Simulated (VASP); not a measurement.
Set up this calculation in VASP 6.6.1, as the native input.

```yaml
Task: single point
Functional: PBEsol
Potentials_or_basis: VASP PAW PBE potentials, release 64 (Pd, Sn_d)
Cutoff: 400 eV
k_mesh: 9 × 9 × 1
Occupations: methfessel-paxton, width 0.1 eV
Spin: no spin polarisation
Dipole_correction: yes
Further_INCAR_settings: ALGO = Normal; EDIFF = 1e-06; NBANDS = 78; NELMDL = -8
```

The structure of SnPd3 lies in POSCAR:

```
SnPd3
1.0
    5.6285699960      0.0000000000      0.0000000000
   -2.8142849980      4.8744846035      0.0000000000
    0.0000000000      0.0000000000     18.5957000000
Pd Sn
9 3
Direct
    0.4997235356      0.5002764644      0.3798472611
    0.4997235356     -0.0005529288      0.3798472611
    0.0005529288      0.5002764644      0.3798472611
    0.1666667240      0.8333332760      0.5000007594
    0.1666667240      0.3333334479      0.5000007594
    0.6666665521      0.8333332760      0.5000007594
    0.8336097453      0.1663902547      0.6201546498
    0.8336097453      0.6672194905      0.6201546498
    0.3327805095      0.1663902547      0.6201546498
    0.0000000000      0.0000000000      0.3762223543
    0.6666666667      0.3333333333      0.5000011231
    0.3333333333      0.6666666667      0.6237792670
```

These files were run (other wordings do the same):

INCAR

```
PREC     = Accurate       # precision mode
ENCUT    = 400            # plane-wave cutoff, eV
EDIFF    = 1E-6           # SCF threshold, eV
ISMEAR   = 1              # smearing method
SIGMA    = 0.1            # smearing width, eV
LREAL    = F              # projectors in reciprocal space
LASPH    = T              # aspherical terms in the spheres
NELM     = 120            # most SCF steps
ALGO     = Normal         # electronic algorithm
ISIF     = 2              # what is computed and relaxed
LWAVE    = F              # write WAVECAR
LCHARG   = F              # write CHGCAR
LDIPOL   = T            
IDIPOL   = 3            
DIPOL    = 0.5 0.5 0.500
GGA      = PS             # functional
NBANDS   = 78             # bands
GGA_COMPAT= F            
NELMDL   = -8
```

KPOINTS

```
regular mesh
0
Gamma
  9 9 1
```

Potentials or basis: VASP PAW PBE potentials, release 64 (Pd, Sn_d).

The run is started by

```bash
$ cat potpaw_PBE.64/Pd/POTCAR potpaw_PBE.64/Sn_d/POTCAR > POTCAR
$ mpirun -np 1 vasp_std > vasp.out
```

Results of the run:

| Property | Result |
| --- | --- |
| Largest force | 0.014 eV/Å |
| Band gap on the k mesh | zero (bands 66 and 67 overlap by 0.03 eV) |

Caveat: the PAW data sets were made with another functional, which shifts forces and pressure a little; spin-orbit coupling is left out, which moves the levels of the heavy elements.

Wall time 17 min on 1 thread of Oxide Virtual Turin-like Processor, on a shared host, peak memory 0.54 GiB.
